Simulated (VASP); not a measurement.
# ZnTeS4 (I222) in VASP: further runs

The runs below take ZnTeS4 through single point, with PBEsol, r2SCAN+rVV10.

All numbers are computed with VASP 6.6.1; they aren't measurements. Logs are shortened: lines on timing, memory, paths and dates and some standing lists are left out, and cuts for length are marked.

## Step 1: The cell of the first run

The structure is orthorhombic, space group I222 (No. 23). The conventional cell has a = 6.144 Å, b = 7.183 Å, c = 7.931 Å, α = 90.00°, β = 90.00°, γ = 90.00°. Zn (site symmetry 222) has 4 S at 2.35 Å and 2 Te at 3.07 Å within 3.1 Å. Within 3.1 Å of Te (site symmetry 222) lie 4 S at 2.32 Å and 2 Zn at 3.07 Å. Within 3.1 Å of S (site symmetry 1) lie 1 Te at 2.32 Å and 1 Zn at 2.35 Å.

## Step 2: Single point, PBEsol

File INCAR:

```
SYSTEM = ZnTeS4
PREC = Accurate
ENCUT = 500
EDIFF = 1E-6
ISMEAR = -1
SIGMA = 0.03
LREAL = .False.
LASPH = .True.
NELM = 120
ALGO = Normal
ISIF = 2
LWAVE = .False.
LCHARG = .False.
GGA = PS
NBANDS = 30
GGA_COMPAT = .False.
```

File KPOINTS:

```
regular mesh
0
Gamma
  6 6 6
  0 0 0
```

File POSCAR:

```
ZnTeS4
1.0
   -3.0720445477      3.5915779826      3.9656235570
    3.0720445477     -3.5915779826      3.9656235570
    3.0720445477      3.5915779826     -3.9656235570
Zn Te S
1 1 4
Direct
    0.0000000000      0.5000000000      0.5000000000
    0.0000000000      0.0000000000      0.0000000000
    0.6693335374      0.5977230271      0.5789390594
    0.3306664626      0.9096055219      0.9283894897
    0.9812160323      0.4022769729      0.0716105103
    0.0187839677      0.0903944781      0.4210609406
```

Potentials or basis: VASP PAW PBE potentials, release 64 (Zn, Te, S).

Command:

```console
> cat potpaw_PBE.64/Zn/POTCAR potpaw_PBE.64/Te/POTCAR potpaw_PBE.64/S/POTCAR > POTCAR
> mpirun -np 1 vasp_std > vasp.out
```

OUTCAR:

```text
SYSTEM = ZnTeS4
   PREC = Accurate
   ENCUT = 500
   EDIFF = 1E-6
   ISMEAR = -1
   LREAL = .False.
   LASPH = .True.
   NELM = 120
   ISIF = 2
   GGA = PS

 ion  position               nearest neighbor table
   1  0.000  0.500  0.500-   6 2.35   4 2.35   5 2.35   3 2.35   2 3.07   2 3.07
   2  0.000  0.000  0.000-   6 2.32   5 2.32   3 2.32   4 2.32   1 3.07   1 3.07
   3  0.669  0.598  0.579-   2 2.32   1 2.35
   4  0.331  0.910  0.928-   2 2.32   1 2.35
   5  0.981  0.402  0.072-   2 2.32   1 2.35
   6  0.019  0.090  0.421-   2 2.32   1 2.35

  LATTYP: Found a body centered orthorhombic cell.
 ALAT       =     6.1440890954
 B/A-ratio  =     1.1691165043
 C/A-ratio  =     1.2908743657

  Lattice vectors:

 A1 = (  -3.0720445477,   3.5915779826,   3.9656235570)
 A2 = (   3.0720445477,  -3.5915779826,   3.9656235570)
 A3 = (   3.0720445477,   3.5915779826,  -3.9656235570)

Analysis of symmetry for initial positions (statically):
=====================================================================
 Subroutine PRICEL returns:
 Original cell was already a primitive cell.

 Routine SETGRP: Setting up the symmetry group for a
 body centered orthorhombic supercell.

 Subroutine GETGRP returns: Found  4 space group operations
 (whereof  4 operations were pure point group operations)
 out of a pool of  8 trial point group operations.

The static configuration has the point symmetry D_2 .

Analysis of symmetry for dynamics (positions and initial velocities):
=====================================================================
 Subroutine PRICEL returns:
 Original cell was already a primitive cell.

 Routine SETGRP: Setting up the symmetry group for a
 body centered orthorhombic supercell.

 Subroutine GETGRP returns: Found  4 space group operations
 (whereof  4 operations were pure point group operations)
 out of a pool of  8 trial point group operations.

The dynamic configuration has the point symmetry D_2 .

 Subroutine INISYM returns: Found  4 space group operations
 (whereof  4 operations are pure point group operations),
 and found     1 'primitive' translations

----------------------------------------------------------------------------------------

                                     Primitive cell

  volume of cell :     175.0186

[... 95 lines left out ...]
   NELM   =    120;   NELMIN=  2; NELMDL= -5     # of ELM steps
   EDIFF  = 0.1E-05   stopping-criterion for ELM
   LREAL  =      F    real-space projection
   EDIFFG = 0.1E-04   stopping-criterion for IOM
   NSW    =      0    number of steps for IOM
   IBRION =     -1    ionic relax: 0-MD 1-quasi-New 2-CG
   NFREE  =      0    steps in history (QN), initial steepest desc. (CG)
   ISIF   =      2    stress and relaxation
   ISYM   =      2    0-nonsym 1-usesym 2-fastsym
   POTIM  = 0.5000    time-step for ionic-motion
   TEBEG  =    0.0;   TEEND  =   0.0 temperature during run
   PSTRESS=    0.0 pullay stress
   NELECT =      42.0000    total number of electrons
   NUPDOWN=      -1.0000    fix difference up-down
   EMIN   =  10.00;   EMAX   =-10.00  energy-range for DOS
   EFERMI =   0.00;   METHOD = LEGACY
   ISMEAR =    -1;   SIGMA  =   0.03  broadening in eV -4-tet -1-fermi 0-gaus
   EFERMI_NEDOS =   21; number of points for ismear=-14 and -15
   IALGO  =     38    algorithm
   IMIX   =      4    mixing-type and parameters
     AMIX     =   0.40;   BMIX     =  1.00
     AMIX_MAG =   1.60;   BMIX_MAG =  1.00
  volume/ion in A,a.u.               =      29.17       196.85
  Fermi-wavevector in a.u.,A,eV,Ry     =   1.017333  1.922481 14.081575  1.034967
  Thomas-Fermi vector in A             =   2.150728
   LORBIT       =      0    0 simple, 1 ext, 2 COOP (PROOUT), +10 PAW based schemes
   GGA     = PS    functional components
   LHFCALC =     F    Hartree Fock is set to
   AEXX    =    0.0000 exact exchange contribution
   IVDW    =     0    specifies the selected vdW correction
   LEPSILON=     F    determine dielectric tensor
   LRPA    =     F    only Hartree local field effects (RPA)
 non-spin polarized calculation
  energy-cutoff  :      500.00
  volume of cell :      175.02
 maximum number of plane-waves:      4481
 NGX is ok and might be reduce to    48
   NGX = 23   NGY = 23   NGZ = 23

 number of electron      42.0000002 magnetization

 Free energy of the ion-electron system (eV)
  ---------------------------------------------------
  ext. energy  EPLUGINS =         0.00000000
  ---------------------------------------------------
  free energy    TOTEN  =       -22.05872563 eV

  energy without entropy =      -22.05872563  energy(sigma->0) =      -22.05872563

 E-fermi :   1.5611     XC(G=0):  -8.0737

 val. band max:        0.9995515413   @ k =   0.5000   0.5000   0.5000
 cond. band min:       2.1220005695   @ k =   0.5000   0.5000   0.5000
 fundamental gap:      1.1224490283
 Fermi energy:         1.5611394267

 k-point     1 :       0.0000    0.0000    0.0000
  band No.  band energies     occupation
      1     -14.0813      2.00000
      2     -11.1331      2.00000
      3     -10.6458      2.00000
      4     -10.5746      2.00000
      5      -7.9735      2.00000
      6      -4.8991      2.00000
[... 781 lines left out ...]
     29       7.8787      0.00000
     30       9.0579      0.00000

 [... further k-points ...]

------------------------ aborting loop because EDIFF is reached ----------------------------------------

  FORCE on cell =-STRESS in cart. coord.  units (eV):
  Direction    XX          YY          ZZ          XY          YZ          ZX
  --------------------------------------------------------------------------------------
  -------------------------------------------------------------------------------------
  Total        0.0530052      0.0501345      0.0208617      0.0000000      0.0000000      0.0000000
  in kB        0.4852265      0.4589476      0.1909743      0.0000000      0.0000000      0.0000000
  external PRESSURE =       0.3783828 kB  Pullay stress =       0.0000000 kB

 VOLUME and BASIS-vectors are now :
 -----------------------------------------------------------------------------
  energy-cutoff  :      500.00
  volume of cell :      175.02
      direct lattice vectors                 reciprocal lattice vectors
    -3.072044548  3.591577983  3.965623557     0.000000000  0.139214574  0.126083576
     3.072044548 -3.591577983  3.965623557     0.162758056  0.000000000  0.126083576
     3.072044548  3.591577983 -3.965623557     0.162758056  0.139214574  0.000000000

 POSITION                                       TOTAL-FORCE (eV/Angst)
 -----------------------------------------------------------------------------------
      3.07204      0.00000      0.00000        -0.000000     -0.000000      0.000000
      0.00000      0.00000      0.00000         0.000000     -0.000000      0.000000
      1.55854      2.33650      2.72881         0.009054     -0.009856     -0.009436
      4.63058      1.25508      1.23681         0.009054      0.009856      0.009436
     -1.55854      2.33650      5.20243        -0.009054     -0.009856      0.009436
      1.51351      1.25508     -1.23681        -0.009054      0.009856     -0.009436
 -----------------------------------------------------------------------------------
    total drift:                               -0.000002     -0.000002     -0.000002

  FREE ENERGIE OF THE ION-ELECTRON SYSTEM (eV)
  ---------------------------------------------------
  free  energy   TOTEN  =       -22.0587256348 eV

  energy  without entropy=      -22.0587256346  energy(sigma->0) =      -22.05872563
```

OSZICAR:

```text
N       E                     dE             d eps       ncg     rms          rms(c)
DAV:   1     0.275419470168E+03    0.27542E+03   -0.17045E+04  2760   0.122E+03
DAV:   2     0.599983406671E+01   -0.26942E+03   -0.25883E+03  3308   0.270E+02
DAV:   3    -0.230717491047E+02   -0.29072E+02   -0.28845E+02  3498   0.932E+01
DAV:   4    -0.237799114486E+02   -0.70816E+00   -0.70686E+00  3382   0.161E+01
DAV:   5    -0.237971892177E+02   -0.17278E-01   -0.17275E-01  3550   0.243E+00    0.160E+01
DAV:   6    -0.221441323768E+02    0.16531E+01   -0.24512E+00  3790   0.317E+01    0.118E+01
DAV:   7    -0.220827799477E+02    0.61352E-01   -0.18783E+00  3316   0.702E+00    0.429E+00
DAV:   8    -0.220597663414E+02    0.23014E-01   -0.12245E-01  3204   0.204E+00    0.253E+00
DAV:   9    -0.220586950137E+02    0.10713E-02   -0.23027E-02  3384   0.800E-01    0.502E-01
DAV:  10    -0.220585416706E+02    0.15334E-03   -0.16145E-03  3982   0.547E-01    0.284E-01
DAV:  11    -0.220586857000E+02   -0.14403E-03   -0.66171E-04  3366   0.165E-01    0.583E-02
DAV:  12    -0.220586968747E+02   -0.11175E-04   -0.80424E-05  3222   0.501E-02    0.548E-02
DAV:  13    -0.220587152647E+02   -0.18390E-04   -0.19624E-05  3440   0.212E-02    0.214E-02
DAV:  14    -0.220587234478E+02   -0.81831E-05   -0.15243E-05  3242   0.199E-02    0.243E-02
DAV:  15    -0.220587251065E+02   -0.16586E-05   -0.17934E-06  2784   0.827E-03    0.786E-03
DAV:  16    -0.220587256348E+02   -0.52832E-06   -0.92500E-07  2356   0.844E-03
   1 F= -.22058726E+02 E0= -.22058726E+02  d E =-.149899E-09
```

stdout:

```text
POSCAR found type information on POSCAR ZnTeS
 POSCAR found :  3 types and       6 ions
 scaLAPACK will be used
 -----------------------------------------------------------------------------
|                                                                             |
|                                                                             |
|     You enforced a specific xc type in the INCAR file but a different       |
|     I HOPE YOU KNOW WHAT YOU ARE DOING!                                     |
|                                                                             |
 -----------------------------------------------------------------------------

 LDA part: xc-table for (Slater+PW92), standard interpolation
 POSCAR, INCAR and KPOINTS ok, starting setup
 FFT: planning ... GRIDC
 FFT: planning ... GRID_SOFT
 FFT: planning ... GRID
 WAVECAR not read
 entering main loop
```

Wall time 7.2 min (1 thread of Oxide Virtual Turin-like, shared host); peak memory 0.42 GiB.

What came out:

```
Free energy            : -22.0587 eV
Pressure               : 0.0 GPa
Largest force          : 0.016 eV/Å
Band gap on the k mesh : 1.12 eV
```

Forces on the atoms (eV/Å):
```
Zn   0.000  0.000  0.000
Te   0.000  0.000  0.000
S    0.009 -0.010 -0.009
S    0.009  0.010  0.009
S   -0.009 -0.010  0.009
S   -0.009  0.010 -0.009
```

Levels at points of the mesh, in eV from the valence-band top:
```csv
k point,band 17,band 18,band 19,band 20,band 21,band 22,band 23,band 24,band 25,band 26
"(0.00, 0.00, 0.00)",-0.89,-0.69,-0.43,-0.23,-0.23,1.64,3.51,3.89,4.53,5.05
"(0.50, 0.00, 0.00)",-1.33,-1.05,-0.83,-0.27,-0.17,1.63,3.18,3.78,3.83,5.12
"(0.00, 0.50, 0.00)",-1.37,-0.93,-0.83,-0.38,-0.19,1.55,2.79,3.30,4.04,5.41
"(0.50, 0.50, 0.00)",-1.43,-0.92,-0.56,-0.41,-0.35,1.57,2.70,3.20,4.15,5.29
"(0.50, 0.50, 0.50)",-1.53,-1.40,-0.84,-0.67,0.00,1.12,3.31,3.38,3.55,5.54
```

Caveat: the PAW data sets were made with another functional, which shifts forces and pressure a little; spin-orbit coupling is left out, which moves the levels of the heavy elements. A k mesh can miss the band edges.

(Continued in part 2 of 2.)
